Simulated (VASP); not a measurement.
# La2B5Os3 (P1) in VASP: single point with PBEsol

Aim: the single point of La2B5Os3 with PBEsol.

Everything below comes from runs of VASP 6.6.1. Logs are shortened: lines on timing, memory, paths and dates and some standing lists are left out, and cuts for length are marked.

**1. The cell of the first run**

The typed cell holds 10 atoms: a = 4.173 Å, b = 5.581 Å, c = 7.083 Å, α = 80.67°, β = 108.25°, γ = 109.73°.

**2. Single point, PBEsol**

Contents of INCAR:

```
SYSTEM = La2B5Os3
  PREC = Accurate
  ENCUT = 600
  EDIFF = 1E-6
  ISMEAR = -1
  SIGMA = 0.1
  LREAL = .False.
  LASPH = .True.
  NELM = 200
  ALGO = Normal
  ISIF = 2
  LWAVE = .False.
  LCHARG = .False.
  GGA = PS
  NBANDS = 42
  GGA_COMPAT = .False.
  LMAXMIX = 6
```

Contents of KPOINTS:

```
Automatic mesh
0
Gamma
  5 4 3
  0.5 0.5 0
```

Contents of POSCAR:

```
La2B5Os3
1.0
   -0.0397430000      4.1717940000      0.0838320000
    0.4720840000     -1.9844260000      5.1945520000
    6.7454760000     -2.1508840000     -0.2011850000
B Os La
5 3 2
Direct
    0.3697760000      0.9940980000      0.2729100000
    0.1129590000      0.0214170000      0.7061960000
    0.4785310000      0.0097970000      0.8942970000
    0.5975910000      0.9991070000      0.1009260000
    0.6817930000      0.4944310000      0.5079000000
    0.8596110000      0.8722560000      0.3951590000
    0.6099310000      0.1248650000      0.6031690000
    0.0063630000      0.9991580000      0.0085230000
    0.0792250000      0.4444080000      0.2605570000
    0.3999210000      0.5540810000      0.7458000000
```

Potentials or basis: VASP PAW PBE potentials, release 64 (B, Os, La).

Started as:

```bash
$ cat potpaw_PBE.64/B/POTCAR potpaw_PBE.64/Os/POTCAR potpaw_PBE.64/La/POTCAR > POTCAR
$ mpirun -np 1 vasp_std > vasp.out
```

OUTCAR:

```text
SYSTEM = La2B5Os3
   PREC = Accurate
   ENCUT = 600
   EDIFF = 1E-6
   ISMEAR = -1
   LREAL = .False.
   LASPH = .True.
   NELM = 200
   ISIF = 2
   GGA = PS

 ion  position               nearest neighbor table
   1  0.370  0.994  0.273-   4 1.76   8 2.01   6 2.24   7 2.37   6 2.39   9 2.90
   2  0.113  0.021  0.706-   3 1.69   7 2.23   7 2.27   6 2.28   8 2.30  10 2.83
   3  0.479  0.010  0.894-   4 1.39   2 1.69   8 2.11   7 2.24   8 2.33  10 2.79
   4  0.598  0.999  0.101-   3 1.39   1 1.76   8 2.01   6 2.16   8 2.35   9 2.76
   5  0.682  0.494  0.508-   7 2.01   6 2.10  10 2.45   9 2.53   9 2.86  10 2.88
   6  0.860  0.872  0.395-   5 2.10   4 2.16   1 2.24   2 2.28   1 2.39   7 2.81   8 2.92   7 2.96
                             9 3.09   9 3.20   9 3.28  10 3.49  10 3.50
   7  0.610  0.125  0.603-   5 2.01   2 2.23   3 2.24   2 2.27   1 2.37   6 2.81   8 2.94   6 2.96
                            10 3.09  10 3.21  10 3.32   9 3.45   9 3.48
   8  0.006  0.999  0.009-   4 2.01   1 2.01   3 2.11   2 2.30   3 2.33   4 2.35   6 2.92   7 2.94
                             9 3.17  10 3.22   9 3.37  10 3.52
   9  0.079  0.444  0.261-   5 2.53   4 2.76   5 2.86   1 2.90   6 3.09   8 3.17   6 3.20   6 3.28
                            10 3.35   8 3.37   7 3.45   7 3.48
  10  0.400  0.554  0.746-   5 2.45   3 2.79   2 2.83   5 2.88   7 3.09   7 3.21   8 3.22   7 3.32
                             9 3.35   6 3.49   6 3.50   8 3.52

  LATTYP: Found a triclinic cell.
 ALAT       =     7.0046201911
 B/A-ratio  =     1.2551802694
 C/A-ratio  =     0.5957247312
 COS(alpha) =     0.0079745312
 COS(beta)  =     0.2789852631
 COS(gamma) =     0.7730842453

  Lattice vectors:

 A1 = (  -6.7057330000,  -2.0209100000,   0.1173530000)
 A2 = (  -7.1778170000,  -0.0364840000,  -5.0771990000)
 A3 = (   0.0397430000,  -4.1717940000,  -0.0838320000)

Analysis of symmetry for initial positions (statically):
=====================================================================
 Subroutine PRICEL returns:
 Original cell was already a primitive cell.

 Routine SETGRP: Setting up the symmetry group for a
 triclinic supercell.

 Subroutine GETGRP returns: Found  1 space group operations
 (whereof  1 operations were pure point group operations)
 out of a pool of  2 trial point group operations.

The static configuration has the point symmetry C_1 .

Analysis of symmetry for dynamics (positions and initial velocities):
=====================================================================
 Subroutine PRICEL returns:
 Original cell was already a primitive cell.

 Routine SETGRP: Setting up the symmetry group for a
 triclinic supercell.

 Subroutine GETGRP returns: Found  1 space group operations
 (whereof  1 operations were pure point group operations)
 out of a pool of  2 trial point group operations.

The dynamic configuration has the point symmetry C_1 .

 Subroutine INISYM returns: Found  1 space group operations
 (whereof  1 operations are pure point group operations),
 and found     1 'primitive' translations

----------------------------------------------------------------------------------------

                                     Primitive cell

  volume of cell :     147.1519

  direct lattice vectors                    reciprocal lattice vectors
    -0.039743000  4.171794000  0.083832000     0.078640627  0.238764900  0.084066209
     0.472084000 -1.984426000  5.194552000     0.004478295 -0.003788542  0.190655092
     6.745476000 -2.150884000 -0.201185000     0.148397427  0.001671897 -0.012847748

  length of vectors
     4.172825480  5.580697119  7.082953046     0.265066318  0.190745307  0.148961929

  position of ions in fractional coordinates (direct lattice)
     0.369776000  0.994098000  0.272910000
     0.112959000  0.021417000  0.706196000
     0.478531000  0.009797000  0.894297000
     0.597591000  0.999107000  0.100926000
     0.681793000  0.494431000  0.507900000
     0.859611000  0.872256000  0.395159000
     0.609931000  0.124865000  0.603169000
     0.006363000  0.999158000  0.008523000
     0.079225000  0.444408000  0.260557000
     0.399921000  0.554081000  0.745800000

  ion indices of the primitive-cell ions
   primitive index   ion index
                 1           1
                 2           2
                 3           3
                 4           4
                 5           5
                 6           6
                 7           7
                 8           8
                 9           9
                10          10

----------------------------------------------------------------------------------------

 KPOINTS: Automatic mesh

Automatic generation of k-mesh.
 Grid dimensions read from file:
 generate k-points for:    5    4    3

 Generating k-lattice:

  Cartesian coordinates                     Fractional coordinates (reciprocal lattice)
     0.015728125  0.047752980  0.016813242     0.200000000  0.000000000  0.000000000
     0.001119574 -0.000947135  0.047663773     0.000000000  0.250000000 -0.000000000
     0.049465809  0.000557299 -0.004282583     0.000000000 -0.000000000  0.333333333

  Length of vectors
     0.053013264  0.047686327  0.049653976

  Shift w.r.t. Gamma in fractional coordinates (k-lattice)
     0.500000000  0.500000000  0.000000000

 Subroutine IBZKPT returns following result:
 ===========================================

 Found     30 irreducible k-points:

 Following reciprocal coordinates:
            Coordinates               Weight
  0.100000  0.125000  0.000000      2.000000
  0.300000  0.125000  0.000000      2.000000
  0.500000  0.125000 -0.000000      2.000000
 -0.300000  0.125000 -0.000000      2.000000
 -0.100000  0.125000 -0.000000      2.000000
  0.100000  0.375000 -0.000000      2.000000
[... 16 lines left out ...]
  0.500000 -0.375000  0.333333      2.000000
 -0.300000 -0.375000  0.333333      2.000000
 [... further k-points ...]
   k-points           NKPTS =     30   k-points in BZ     NKDIM =     30   number of bands    NBANDS=     42
   number of dos      NEDOS =    301   number of ions     NIONS =     10
   total plane-waves  NPLWV = 103680
   dimension x,y,z NGX =    36 NGY =   48 NGZ =   60
   dimension x,y,z NGXF=    72 NGYF=   96 NGZF=  120
   ions per type =               5   3   2
   NGX,Y,Z   is equivalent  to a cutoff of  14.34, 14.30, 14.08 a.u.
   NGXF,Y,Z  is equivalent  to a cutoff of  28.68, 28.60, 28.17 a.u.
 SYSTEM =  La2B5Os3
   PREC   = accura    normal or accurate (medium, high low for compatibility)
   ISTART =      0    job   : 0-new  1-cont  2-samecut
   ICHARG =      2    charge: 1-file 2-atom 10-const
   ISPIN  =      1    spin polarized calculation?
   LNONCOLLINEAR =      F non collinear calculations
   LSORBIT =      F    spin-orbit coupling
   LASPH  =      T    aspherical Exc in radial PAW
   ENCUT  =  600.0 eV  44.10 Ry    6.64 a.u.   8.33 11.15 14.15*2*pi/ulx,y,z
   NELM   =    200;   NELMIN=  2; NELMDL= -5     # of ELM steps
   EDIFF  = 0.1E-05   stopping-criterion for ELM
   LREAL  =      F    real-space projection
   EDIFFG = 0.1E-04   stopping-criterion for IOM
   NSW    =      0    number of steps for IOM
   IBRION =     -1    ionic relax: 0-MD 1-quasi-New 2-CG
   NFREE  =      0    steps in history (QN), initial steepest desc. (CG)
   ISIF   =      2    stress and relaxation
   ISYM   =      2    0-nonsym 1-usesym 2-fastsym
   POTIM  = 0.5000    time-step for ionic-motion
   TEBEG  =    0.0;   TEEND  =   0.0 temperature during run
   PSTRESS=    0.0 pullay stress
   NELECT =      61.0000    total number of electrons
   NUPDOWN=      -1.0000    fix difference up-down
   EMIN   =  10.00;   EMAX   =-10.00  energy-range for DOS
   EFERMI =   0.00;   METHOD = LEGACY
   ISMEAR =    -1;   SIGMA  =   0.10  broadening in eV -4-tet -1-fermi 0-gaus
   EFERMI_NEDOS =   21; number of points for ismear=-14 and -15
   IALGO  =     38    algorithm
   IMIX   =      4    mixing-type and parameters
     AMIX     =   0.40;   BMIX     =  1.00
     AMIX_MAG =   1.60;   BMIX_MAG =  1.00
  volume/ion in A,a.u.               =      14.72        99.30
  Fermi-wavevector in a.u.,A,eV,Ry     =   1.220664  2.306721 20.272965  1.490021
  Thomas-Fermi vector in A             =   2.355874
   LORBIT       =      0    0 simple, 1 ext, 2 COOP (PROOUT), +10 PAW based schemes
   GGA     = PS    functional components
   LHFCALC =     F    Hartree Fock is set to
   AEXX    =    0.0000 exact exchange contribution
   IVDW    =     0    specifies the selected vdW correction
   LEPSILON=     F    determine dielectric tensor
   LRPA    =     F    only Hartree local field effects (RPA)
 non-spin polarized calculation
  energy-cutoff  :      600.00
  volume of cell :      147.15
 maximum number of plane-waves:      4938
 NGX is ok and might be reduce to    36
   NGX = 17   NGY = 23   NGZ = 29

 number of electron      61.0000000 magnetization

 Free energy of the ion-electron system (eV)
  ---------------------------------------------------
  ext. energy  EPLUGINS =         0.00000000
  ---------------------------------------------------
  free energy    TOTEN  =       -84.07631811 eV

  energy without entropy =      -83.95422995  energy(sigma->0) =      -84.01527403

 E-fermi :   7.9856     XC(G=0): -11.6002

 val. band max:        7.9695916909   @ k =  -0.3000   0.3750  -0.0000
 cond. band min:       7.9916297042   @ k =   0.3000   0.3750  -0.0000
 fundamental gap:      0.0220380133
 Fermi energy:         7.9855986529

 k-point     1 :       0.1000    0.1250    0.0000
  band No.  band energies     occupation
      1     -24.2698      2.00000
      2     -24.1190      2.00000
      3      -8.9309      2.00000
      4      -8.2877      2.00000
      5      -8.0913      2.00000
      6      -8.0283      2.00000
[... 34 lines left out ...]
     41      10.5534      0.00000
     42      10.6407      0.00000
[... 994 lines left out ...]
      2     -24.1124      2.00000
      3      -8.8510      2.00000
      4      -8.3526      2.00000
      5      -8.3221      2.00000
      6      -8.1187      2.00000
[... 34 lines left out ...]
     41      10.5584      0.00000
     42      10.6152      0.00000

 [... further k-points ...]

------------------------ aborting loop because EDIFF is reached ----------------------------------------

  FORCE on cell =-STRESS in cart. coord.  units (eV):
  Direction    XX          YY          ZZ          XY          YZ          ZX
  --------------------------------------------------------------------------------------
  -------------------------------------------------------------------------------------
  Total       10.2909661     -3.8537733     -1.1673630      2.2948036     -2.4627412      4.1114935
  in kB      112.0471812    -41.9595624    -12.7101511     24.9856305    -26.8141208     44.7655991
  external PRESSURE =      19.1258226 kB  Pullay stress =       0.0000000 kB

 VOLUME and BASIS-vectors are now :
 -----------------------------------------------------------------------------
  energy-cutoff  :      600.00
  volume of cell :      147.15
      direct lattice vectors                 reciprocal lattice vectors
    -0.039743000  4.171794000  0.083832000     0.078640627  0.238764900  0.084066209
     0.472084000 -1.984426000  5.194552000     0.004478295 -0.003788542  0.190655092
     6.745476000 -2.150884000 -0.201185000     0.148397427  0.001671897 -0.012847748

 POSITION                                       TOTAL-FORCE (eV/Angst)
 -----------------------------------------------------------------------------------
      2.29551     -1.01708      5.13999         3.620849      0.437015     -0.076270
      4.76925     -1.09020     -0.02135        -1.761590     -0.698057     -0.558071
      6.01807      0.05336     -0.08891        -8.638448     -1.213360      1.369935
      1.12871      0.29329      5.21971         8.805105     -2.207793     -1.683572
      3.63234      0.77070      2.52332        -0.673196      2.786105      0.704485
      3.04315      1.00525      4.52354         1.100577      0.477808     -0.819889
      4.10337      0.99937      0.57840        -0.803179     -0.692994      0.425632
      0.52893     -1.97454      5.18900        -2.108823      2.906062      0.317863
      1.96423     -1.11181      2.26272        -0.773779     -0.585166      0.315074
      5.27645     -1.03527      2.76168         1.232484     -1.209620      0.004814
 -----------------------------------------------------------------------------------
    total drift:                                0.000093     -0.000111      0.000031

  FREE ENERGIE OF THE ION-ELECTRON SYSTEM (eV)
  ---------------------------------------------------
  free  energy   TOTEN  =       -84.0763181138 eV

  energy  without entropy=      -83.9542299509  energy(sigma->0) =      -84.01527403
```

Wall time 6.6 min (1 thread of Intel Xeon Platinum 8259CL at 2.50GHz (Skylake/Cascade Lake), shared host); peak memory 0.45 GiB.

Results:

```yaml
Free_energy: -84.0763 eV
Pressure: 1.9 GPa
Largest_force: 9.232 eV/Å
Band_gap_on_the_k_mesh: zero (an odd number of electrons rules out a gap without spin polarisation)
```

Forces on the atoms (eV/Å):
```
B    3.621  0.437 -0.076
B   -1.762 -0.698 -0.558
B   -8.638 -1.213  1.370
B    8.805 -2.208 -1.684
B   -0.673  2.786  0.704
Os   1.101  0.478 -0.820
Os  -0.803 -0.693  0.426
Os  -2.109  2.906  0.318
La  -0.774 -0.585  0.315
La   1.232 -1.210  0.005
```

Caveat: the stress differs along the axes, from -4 to 11 GPa; the PAW data sets were made with another functional, which shifts forces and pressure a little; spin-orbit coupling is left out, which moves the levels of the heavy elements; an odd number of electrons without spin polarisation forces a metal; a magnetic or distorted state may lie lower.

The gap in the log of VASP goes by the Fermi energy; the results here count the filled bands.